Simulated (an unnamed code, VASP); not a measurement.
**Mn3Si: VASP beside the unnamed code**

```
Mn Si
1.0
     3.10734    0.00000    0.00000
     0.00000    4.11437    0.00000
     0.00000    0.00000    4.60847
Mn Si
3 1
Cartesian
  0.0000 0.0000 3.4642
  0.0000 0.0000 1.1443
  1.5537 2.0572 2.3042
  1.5537 0.0000 2.3042
```

Alike in both runs: task single point; functional PBE; k mesh 6 × 4 × 4; occupations gaussian, width 0.1 eV; collinear spin.

```csv
,VASP,unnamed code
version,VASP 6.6.1,unnamed code
potentials or method,"VASP PAW PBE potentials, release 64 (Mn_pv, Si)","scalar-relativistic, plane waves, PAW"
plane-wave cutoff (eV),520,420
valence electrons in the cell,43,49
```

VASP gave:

| Quantity | Value |
| --- | --- |
| gap on the k mesh at the Fermi level (eV) | none |
| rms of the force components (eV/Å) | 3.702 |
| net moment per atom (μB) | 0.68 |
| size of the moment on the site where the two differ most (μB) | 2.71 |

**Question.** Which values does the unnamed code return?

**Answer.** gap on the k mesh at the Fermi level (eV): none; rms of the force components (eV/Å): 3.658; net moment per atom (μB): 0.68; size of the moment on the site where the two differ most (μB): 2.41.

Site moments also hang on the region over which each program counts them. Atom by atom the forces differ by 0.044 eV/Å (rms over components). A gap of «none» marks a metal or a gap that the smearing closes. VASP's potentials hold 43 valence electrons a cell and the unnamed code's 49, so a difference there can come from the potentials and not from the codes.

The k mesh is coarse, so the values compare programs but aren't converged.

How long it took:

- unnamed code: 23 s of wall time on 4 threads of an AMD EPYC 7571, started by `dft run input.yaml --threads 4 --pin off --max-ram 8192MiB --backend cpu --events-out ev --progress --plain --runs-dir out`.

Each time is that of a single run on a shared host, so it is rough. A time includes anything else that the run computed. The unnamed code was a development build. These times show the scale of the cost.
